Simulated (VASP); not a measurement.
# KZnWO4 (F-43m) in VASP: single point with PBE

Aim: the single point of KZnWO4 with PBE.

Program: VASP 6.6.1. These are calculated values, not measurements. Logs are shortened: lines on timing, memory, paths and dates and some standing lists are left out, and cuts for length are marked.

**1. The cell of the first run**

Symmetry: F-43m, No. 216, cubic system. Conventional cell: a = 8.724 Å, b = 8.724 Å, c = 8.724 Å, α = 90.00°, β = 90.00°, γ = 90.00°. Within 4.8 Å of K (site symmetry -43m) lie 12 O at 3.63 Å and 4 Zn at 3.78 Å and 6 W at 4.36 Å. Within 2.6 Å of Zn (site symmetry -43m) lie 4 O at 1.97 Å. Within 2.4 Å of W (site symmetry -43m) lie 4 O at 1.81 Å. Within 2.4 Å of O (site symmetry 3m) lie 1 W at 1.81 Å and 1 Zn at 1.97 Å.

The cell was generated, and may not be a known phase.

**2. Single point, PBE**

File INCAR:

```
  PREC = Accurate
  ENCUT = 1340
  EDIFF = 1E-6
  ISMEAR = 0
  SIGMA = 0.1
  LREAL = False
  LASPH = True
  NELM = 120
  ALGO = Normal
  ISIF = 2
  LWAVE = False
  LCHARG = True
  GGA = PE
  LELF = True
  LVHAR = True
  NBANDS = 38
  GGA_COMPAT = False
```

File KPOINTS:

```
Automatic mesh
0
Gamma
  8 8 8
```

File POSCAR:

```
KZnWO4
1.0
    0.0000000000      4.3619281444      4.3619281444
    4.3619281444      0.0000000000      4.3619281444
    4.3619281444      4.3619281444      0.0000000000
K Zn W O
1 1 1 4
Direct
    0.7500000000      0.7500000000      0.7500000000
    0.0000000000      0.0000000000      0.0000000000
    0.2500000000      0.2500000000      0.2500000000
    0.1304849412      0.1304849412      0.1304849412
    0.1304849412      0.1304849412      0.6085451765
    0.1304849412      0.6085451765      0.1304849412
    0.6085451765      0.1304849412      0.1304849412
```

Potentials or basis: VASP PAW PBE potentials, release 64 (K_sv, Zn, W_sv, O_h).

The run is started by

```bash
$ cat potpaw_PBE.64/K_sv/POTCAR potpaw_PBE.64/Zn/POTCAR potpaw_PBE.64/W_sv/POTCAR potpaw_PBE.64/O_h/POTCAR > POTCAR
$ mpirun -np 1 vasp_std > vasp.out
```

OUTCAR:

```text
PREC = Accurate
   ENCUT = 1340
   EDIFF = 1E-6
   ISMEAR = 0
   LREAL = False
   LASPH = True
   NELM = 120
   ISIF = 2
   GGA = PE

 ion  position               nearest neighbor table
   1  0.750  0.750  0.750-
   2  0.000  0.000  0.000-   5 1.97   6 1.97   7 1.97   4 1.97
   3  0.250  0.250  0.250-   4 1.81   5 1.81   6 1.81   7 1.81
   4  0.130  0.130  0.130-   3 1.81   2 1.97
   5  0.130  0.130  0.609-   3 1.81   2 1.97
   6  0.130  0.609  0.130-   3 1.81   2 1.97
   7  0.609  0.130  0.130-   3 1.81   2 1.97

  LATTYP: Found a face centered cubic cell.
 ALAT       =     8.7238562888

  Lattice vectors:

 A1 = (   0.0000000000,   4.3619281444,   4.3619281444)
 A2 = (   4.3619281444,   0.0000000000,   4.3619281444)
 A3 = (   4.3619281444,   4.3619281444,   0.0000000000)

Analysis of symmetry for initial positions (statically):
=====================================================================
 Subroutine PRICEL returns:
 Original cell was already a primitive cell.

 Routine SETGRP: Setting up the symmetry group for a
 face centered cubic supercell.

 Subroutine GETGRP returns: Found 24 space group operations
 (whereof 24 operations were pure point group operations)
 out of a pool of 48 trial point group operations.

The static configuration has the point symmetry T_d .

Analysis of symmetry for dynamics (positions and initial velocities):
=====================================================================
 Subroutine PRICEL returns:
 Original cell was already a primitive cell.

 Routine SETGRP: Setting up the symmetry group for a
 face centered cubic supercell.

 Subroutine GETGRP returns: Found 24 space group operations
 (whereof 24 operations were pure point group operations)
 out of a pool of 48 trial point group operations.

The dynamic configuration has the point symmetry T_d .

 Subroutine INISYM returns: Found 24 space group operations
 (whereof 24 operations are pure point group operations),
 and found     1 'primitive' translations

----------------------------------------------------------------------------------------

                                     Primitive cell

  volume of cell :     165.9837
[... 98 lines left out ...]
   NELM   =    120;   NELMIN=  2; NELMDL= -5     # of ELM steps
   EDIFF  = 0.1E-05   stopping-criterion for ELM
   LREAL  =      F    real-space projection
   EDIFFG = 0.1E-04   stopping-criterion for IOM
   NSW    =      0    number of steps for IOM
   IBRION =     -1    ionic relax: 0-MD 1-quasi-New 2-CG
   NFREE  =      0    steps in history (QN), initial steepest desc. (CG)
   ISIF   =      2    stress and relaxation
   ISYM   =      2    0-nonsym 1-usesym 2-fastsym
   POTIM  = 0.5000    time-step for ionic-motion
   TEBEG  =    0.0;   TEEND  =   0.0 temperature during run
   PSTRESS=    0.0 pullay stress
   NELECT =      59.0000    total number of electrons
   NUPDOWN=      -1.0000    fix difference up-down
   EMIN   =  10.00;   EMAX   =-10.00  energy-range for DOS
   EFERMI =   0.00;   METHOD = LEGACY
   ISMEAR =     0;   SIGMA  =   0.10  broadening in eV -4-tet -1-fermi 0-gaus
   EFERMI_NEDOS =   21; number of points for ismear=-14 and -15
   IALGO  =     38    algorithm
   IMIX   =      4    mixing-type and parameters
     AMIX     =   0.40;   BMIX     =  1.00
     AMIX_MAG =   1.60;   BMIX_MAG =  1.00
  volume/ion in A,a.u.               =      23.71       160.02
  Fermi-wavevector in a.u.,A,eV,Ry     =   1.159677  2.191472 18.297801  1.344850
  Thomas-Fermi vector in A             =   2.296267
   LORBIT       =      0    0 simple, 1 ext, 2 COOP (PROOUT), +10 PAW based schemes
   GGA     = PE    functional components
   LHFCALC =     F    Hartree Fock is set to
   AEXX    =    0.0000 exact exchange contribution
   IVDW    =     0    specifies the selected vdW correction
   LEPSILON=     F    determine dielectric tensor
   LRPA    =     F    only Hartree local field effects (RPA)
 non-spin polarized calculation
 Gauss-broadening in eV      SIGMA  =   0.10
  energy-cutoff  :     1340.00
  volume of cell :      165.98
 maximum number of plane-waves:     18542
 NGX is ok and might be reduce to    80

 number of electron      59.0000001 magnetization

 Free energy of the ion-electron system (eV)
  ---------------------------------------------------
  ext. energy  EPLUGINS =         0.00000000
  ---------------------------------------------------
  free energy    TOTEN  =       -46.66864864 eV

  energy without entropy =      -46.64519007  energy(sigma->0) =      -46.65691935

 E-fermi :   2.7576     XC(G=0):  -7.5015

 val. band max:        2.7552887387   @ k =  -0.3750   0.5000   0.1250
 cond. band min:       2.7753000612   @ k =  -0.2500   0.2500   0.0000
 fundamental gap:      0.0200113225
 Fermi energy:         2.7576008793

 k-point     1 :       0.0000    0.0000    0.0000
  band No.  band energies     occupation
      1     -74.9975      2.00000
      2     -39.3920      2.00000
      3     -39.3920      2.00000
      4     -39.3920      2.00000
      5     -30.0582      2.00000
      6     -18.5768      2.00000
[... 973 lines left out ...]
     37       5.8155      0.00000
     38       6.0006      0.00000

 [... further k-points ...]

------------------------ aborting loop because EDIFF is reached ----------------------------------------

  FORCE on cell =-STRESS in cart. coord.  units (eV):
  Direction    XX          YY          ZZ          XY          YZ          ZX
  --------------------------------------------------------------------------------------
  -------------------------------------------------------------------------------------
  Total        0.7924300      0.7924300      0.7924300     -0.0000000      0.0000000     -0.0000000
  in kB        7.6490231      7.6490231      7.6490231     -0.0000000      0.0000000     -0.0000000
  external PRESSURE =       7.6490231 kB  Pullay stress =       0.0000000 kB

 VOLUME and BASIS-vectors are now :
 -----------------------------------------------------------------------------
  energy-cutoff  :     1340.00
  volume of cell :      165.98
      direct lattice vectors                 reciprocal lattice vectors
     0.000000000  4.361928144  4.361928144    -0.114628206  0.114628206  0.114628206
     4.361928144  0.000000000  4.361928144     0.114628206 -0.114628206  0.114628206
     4.361928144  4.361928144  0.000000000     0.114628206  0.114628206 -0.114628206

 POSITION                                       TOTAL-FORCE (eV/Angst)
 -----------------------------------------------------------------------------------
      6.54289      6.54289      6.54289         0.000000     -0.000000     -0.000000
      0.00000      0.00000      0.00000         0.000000     -0.000000     -0.000000
      2.18096      2.18096      2.18096         0.000000     -0.000000     -0.000000
      1.13833      1.13833      1.13833        -0.131507     -0.131507     -0.131507
      3.22360      3.22360      1.13833         0.131507      0.131507     -0.131507
      3.22360      1.13833      3.22360         0.131507     -0.131507      0.131507
      1.13833      3.22360      3.22360        -0.131507      0.131507      0.131507
 -----------------------------------------------------------------------------------
    total drift:                               -0.000002     -0.000002     -0.000002

  FREE ENERGIE OF THE ION-ELECTRON SYSTEM (eV)
  ---------------------------------------------------
  free  energy   TOTEN  =       -46.6686486401 eV

  energy  without entropy=      -46.6451900683  energy(sigma->0) =      -46.65691935
```

Run time: 35 min. Hardware: 1 thread of Intel Xeon 6975P-C (Granite Rapids), shared host; peak memory 1.5 GiB.

What came out:

| Quantity | Value |
| --- | --- |
| Free energy | -46.6686 eV |
| Pressure | 0.8 GPa |
| Largest force | 0.228 eV/Å |
| Band gap on the k mesh | zero (an odd number of electrons rules out a gap without spin polarisation) |

Forces on the atoms (eV/Å):
```
K    0.000  0.000  0.000
Zn   0.000  0.000  0.000
W    0.000  0.000  0.000
O   -0.132 -0.132 -0.132
O    0.132  0.132 -0.132
O    0.132 -0.132  0.132
O   -0.132  0.132  0.132
```

Levels at points of the mesh, in eV from the Fermi level:
| k point | band 26 | band 27 | band 28 | band 29 | band 30 | band 31 | band 32 | band 33 | band 34 | band 35 |
| --- | --- | --- | --- | --- | --- | --- | --- | --- | --- | --- |
| (0.00, 0.00, 0.00) | -6.42 | -5.02 | -5.02 | -5.02 | -1.01 | 0.41 | 0.41 | 2.14 | 2.14 | 2.14 |
| (0.50, 0.00, 0.00) | -5.56 | -5.07 | -5.07 | -5.02 | 0.18 | 0.40 | 0.40 | 1.01 | 1.56 | 2.05 |
| (0.50, 0.50, 0.00) | -5.52 | -5.08 | -5.05 | -5.05 | -0.07 | 0.51 | 0.65 | 1.61 | 1.65 | 1.70 |

Caveat: spin-orbit coupling is left out, which moves the levels of the heavy elements; an odd number of electrons without spin polarisation forces a metal; a magnetic or distorted state may lie lower.

The gap in the log of VASP goes by the Fermi energy; the results here count the filled bands.